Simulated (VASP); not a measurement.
Here is a VASP 6.6.1 calculation.

File POSCAR:

```
Si7N
1.0
    3.5983217959      2.0774920575      6.4801084160
   -3.5983217959      2.0774920575      6.4801084160
    0.0000000000     -4.1549841150      6.4801084161
Si N
14 2
Direct
    0.4394146817      0.4394146817      0.4394146817
    0.5605853183      0.5605853183      0.5605853183
    0.4370318425      0.9439686300      0.4370318425
    0.5629681575      0.0560313700      0.5629681575
    0.5629681575      0.5629681575      0.0560313700
    0.4370318425      0.4370318425      0.9439686300
    0.9609626460      0.9609626460      0.4000735537
    0.4000735537      0.9609626460      0.9609626460
    0.9609626460      0.4000735537      0.9609626460
    0.5999264463      0.0390373540      0.0390373540
    0.0390373540      0.0390373540      0.5999264463
    0.0390373540      0.5999264463      0.0390373540
    0.9439686300      0.4370318425      0.4370318425
    0.0560313700      0.5629681575      0.5629681575
    0.0948857577      0.0948857577      0.0948857577
    0.9051142423      0.9051142423      0.9051142423
```

File INCAR.step1:

```
PREC = Accurate ; ENCUT = 520
ISMEAR = 0 ; SIGMA = 0.1
LREAL = Auto ; LASPH = T
NELM = 100 ; NBANDS = 47
GGA = PE ; ALGO = Normal
EDIFF = 1E-4 ; LWAVE = T
LCHARG = F
```

File INCAR.step2:

```
PREC = Accurate ; ENCUT = 520
EDIFF = 1E-6 ; ISMEAR = 0
SIGMA = 0.1 ; LREAL = Auto
LASPH = T ; NELM = 100
ALGO = Normal ; ISIF = 2
LWAVE = F ; LCHARG = F
METAGGA = R2SCAN ; LMIXTAU = T
NBANDS = 47 ; ISTART = 1
```

KPOINTS

```
regular mesh
0
Gamma
  6 6 6
```

Potentials or basis: VASP PAW PBE potentials, release 64 (Si, N).

Run with:

```bash
$ cat potpaw_PBE.64/Si/POTCAR potpaw_PBE.64/N/POTCAR > POTCAR
$ cp INCAR.step1 INCAR
$ mpirun -np 1 vasp_std > vasp.out
$ cp INCAR.step2 INCAR
$ mpirun -np 1 vasp_std > vasp.out
```

Task: Estimate the pressure.

Result: -2.0 GPa.

Task: Estimate the band gap on the k mesh.

Result: Zero (bands 33 and 34 overlap by 0.82 eV).

Task: Predict the largest force.

Result: 0.142 eV/Å.

Stress tensor (GPa, compression positive):
```
-2.09  0.00  0.00
 0.00 -2.09  0.00
 0.00  0.00 -1.83
```

Caveat: the PAW data sets were made with another functional, which shifts forces and pressure a little.

Run time: the r2SCAN single point behind this (16 atoms in its input) took 44 min of wall time on one MPI rank of AMD EPYC 7R13. The host was shared, so the time is rough.
